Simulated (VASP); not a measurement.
# Ta2N (P-1) in VASP: a series of runs, part 2 of 2

VASP 6.6.1. Earlier steps stand in the parts before.

**3. Single point, LDA (engineering shear strain xy -0.0933, normal strain along z -0.0233)**

The input, INCAR:

```
PREC     = Accurate       # precision mode
ENCUT    = 520            # plane-wave cutoff, eV
EDIFF    = 1E-6           # SCF threshold, eV
ISMEAR   = 0              # smearing method
SIGMA    = 0.15           # smearing width, eV
LREAL    = False          # projectors in reciprocal space
LASPH    = True           # aspherical terms in the spheres
NELM     = 100            # most SCF steps
ALGO     = Normal         # electronic algorithm
ISIF     = 2              # what is computed and relaxed
LWAVE    = False          # write WAVECAR
LCHARG   = False          # write CHGCAR
GGA      = CA             # functional
NBANDS   = 20             # bands
```

The input, KPOINTS:

```
Automatic mesh
0
Gamma
  15 15 8
```

The input, POSCAR:

```
Ta2N
1.0
    3.0618406011     -0.1428348640      0.0000000000
   -1.6546189214      2.7230491749      0.0000000000
    0.0000000000      0.0000000000      4.6756217847
Ta N
2 1
Direct
    0.6666666667      0.3333333333      0.7466885012
    0.3333333333      0.6666666667      0.2533114988
    0.0000000000      0.0000000000      0.0000000000
```

Potentials or basis: VASP PAW LDA potentials, release 64 (Ta_pv, N).

Run with:

```console
$ cat potpaw_LDA.64/Ta_pv/POTCAR potpaw_LDA.64/N/POTCAR > POTCAR
$ mpirun -np 1 vasp_std > vasp.out
```

OUTCAR:

```text
PREC = Accurate
   ENCUT = 520
   EDIFF = 1E-6
   ISMEAR = 0
   LREAL = False
   LASPH = True
   NELM = 100
   ISIF = 2
   GGA = CA

 ion  position               nearest neighbor table
   1  0.667  0.333  0.747-   3 2.07   3 2.13   3 2.19   2 2.86   2 2.91   2 2.91   2 2.95   2 2.96
                             2 3.00
   2  0.333  0.667  0.253-   3 2.07   3 2.13   3 2.19   1 2.86   1 2.91   1 2.91   1 2.95   1 2.96
                             1 3.00
   3  0.000  0.000  0.000-   1 2.07   2 2.07   1 2.13   2 2.13   1 2.19   2 2.19

  LATTYP: Found a simple monoclinic cell.
 ALAT       =     2.9390098241
 B/A-ratio  =     1.5908833466
 C/A-ratio  =     1.0429262225
 COS(beta)  =    -0.4373774840

  Lattice vectors:

 A1 = (   1.4072216797,   2.5802143109,   0.0000000000)
 A2 = (   0.0000000000,   0.0000000000,  -4.6756217847)
 A3 = (  -3.0618406011,   0.1428348640,   0.0000000000)

Analysis of symmetry for initial positions (statically):
=====================================================================
 Subroutine PRICEL returns:
 Original cell was already a primitive cell.

 Routine SETGRP: Setting up the symmetry group for a
 simple monoclinic supercell.

 Subroutine GETGRP returns: Found  2 space group operations
 (whereof  2 operations were pure point group operations)
 out of a pool of  4 trial point group operations.

The static configuration has the point symmetry S_2 .

Analysis of symmetry for dynamics (positions and initial velocities):
=====================================================================
 Subroutine PRICEL returns:
 Original cell was already a primitive cell.

 Routine SETGRP: Setting up the symmetry group for a
 simple monoclinic supercell.

 Subroutine GETGRP returns: Found  2 space group operations
 (whereof  2 operations were pure point group operations)
 out of a pool of  4 trial point group operations.
[... 118 lines left out ...]
   ISMEAR =     0;   SIGMA  =   0.15  broadening in eV -4-tet -1-fermi 0-gaus
   EFERMI_NEDOS =   21; number of points for ismear=-14 and -15
   IALGO  =     38    algorithm
   IMIX   =      4    mixing-type and parameters
     AMIX     =   0.40;   BMIX     =  1.00
     AMIX_MAG =   1.60;   BMIX_MAG =  1.00
  volume/ion in A,a.u.               =      12.63        85.20
  Fermi-wavevector in a.u.,A,eV,Ry     =   1.462401  2.763537 29.097639  2.138616
  Thomas-Fermi vector in A             =   2.578619
   LORBIT       =      0    0 simple, 1 ext, 2 COOP (PROOUT), +10 PAW based schemes
   GGA     = CA    functional components
   LHFCALC =     F    Hartree Fock is set to
   AEXX    =    0.0000 exact exchange contribution
   IVDW    =     0    specifies the selected vdW correction
   LEPSILON=     F    determine dielectric tensor
   LRPA    =     F    only Hartree local field effects (RPA)
 non-spin polarized calculation
 Gauss-broadening in eV      SIGMA  =   0.15
  energy-cutoff  :      520.00
  volume of cell :       37.88
 maximum number of plane-waves:      1039
   NGX = 11   NGY = 11   NGZ = 17

 number of electron      27.0000002 magnetization

 Free energy of the ion-electron system (eV)
  ---------------------------------------------------
  ext. energy  EPLUGINS =         0.00000000
  ---------------------------------------------------
  free energy    TOTEN  =       -37.42741073 eV

  energy without entropy =      -37.41551747  energy(sigma->0) =      -37.42146410

 E-fermi :   8.0093     XC(G=0): -13.4390

 val. band max:        8.0058204777   @ k =   0.2000  -0.1333   0.2500
 cond. band min:       8.0185845672   @ k =   0.0000   0.4667   0.5000
 fundamental gap:      0.0127640894
 Fermi energy:         8.0092909221

 k-point     1 :       0.0000    0.0000    0.0000
  band No.  band energies     occupation
      1     -27.4824      2.00000
      2     -26.5953      2.00000
      3     -26.4499      2.00000
      4     -26.4155      2.00000
      5     -26.2695      2.00000
      6     -26.1566      2.00000
[... 541 lines left out ...]
     19      10.9601      0.00000
     20      13.7212      0.00000

 [... further k-points ...]

------------------------ aborting loop because EDIFF is reached ----------------------------------------

  FORCE on cell =-STRESS in cart. coord.  units (eV):
  Direction    XX          YY          ZZ          XY          YZ          ZX
  --------------------------------------------------------------------------------------
  -------------------------------------------------------------------------------------
  Total        2.4639814      2.4537520      3.7334464      3.9608827     -0.1724474     -1.5179969
  in kB      104.2219029    103.7892178    157.9179497    167.5380861     -7.2942110    -64.2084896
  external PRESSURE =     121.9763568 kB  Pullay stress =       0.0000000 kB

 VOLUME and BASIS-vectors are now :
 -----------------------------------------------------------------------------
  energy-cutoff  :      520.00
  volume of cell :       37.88
      direct lattice vectors                 reciprocal lattice vectors
     3.061840601 -0.142834864  0.000000000     0.336128896  0.204243550  0.000000000
    -1.654618921  2.723049175  0.000000000     0.017631310  0.377948775  0.000000000
     0.000000000  0.000000000  4.675621785     0.000000000  0.000000000  0.213875297

 POSITION                                       TOTAL-FORCE (eV/Angst)
 -----------------------------------------------------------------------------------
      1.48969      0.81246      3.49123         0.159766      0.017041     -0.267192
     -0.08247      1.76775      1.18439        -0.159766     -0.017041      0.267192
      0.00000      0.00000      0.00000         0.000000      0.000000      0.000000
 -----------------------------------------------------------------------------------
    total drift:                                0.000000     -0.000000      0.000000

  FREE ENERGIE OF THE ION-ELECTRON SYSTEM (eV)
  ---------------------------------------------------
  free  energy   TOTEN  =       -37.4274107344 eV

  energy  without entropy=      -37.4155174724  energy(sigma->0) =      -37.42146410
```

stdout:

```text
POSCAR found type information on POSCAR TaN
 POSCAR found :  2 types and       3 ions
 scaLAPACK will be used
 LDA part: xc-table for (Slater(with rela. corr.)+CA(PZ))
 , standard interpolation
 POSCAR, INCAR and KPOINTS ok, starting setup
 FFT: planning ... GRIDC
 FFT: planning ... GRID_SOFT
 FFT: planning ... GRID
 WAVECAR not read
 entering main loop
```

It took 3.3 min on 1 thread of Intel Xeon 6975P-C (Granite Rapids), shared host; peak memory 0.65 GiB.

Results:

```yaml
Free_energy: -37.4274 eV
Pressure: 12.2 GPa
Largest_force: 0.312 eV/Å
Band_gap_on_the_k_mesh: zero (an odd number of electrons rules out a gap without spin polarisation)
```

Forces on the atoms (eV/Å):
```
Ta   0.160  0.017 -0.267
Ta  -0.160 -0.017  0.267
N    0.000  0.000  0.000
```

Stress tensor (GPa, compression positive):
```
10.42 16.75 -6.42
16.75 10.38 -0.73
-6.42 -0.73 15.79
```

Caveat: the cell differs from its parent crystal (engineering shear strain xy -0.0933, normal strain along z -0.0233); the stress differs along the axes, from 10 to 16 GPa; spin-orbit coupling is left out, which moves the levels of the heavy elements.
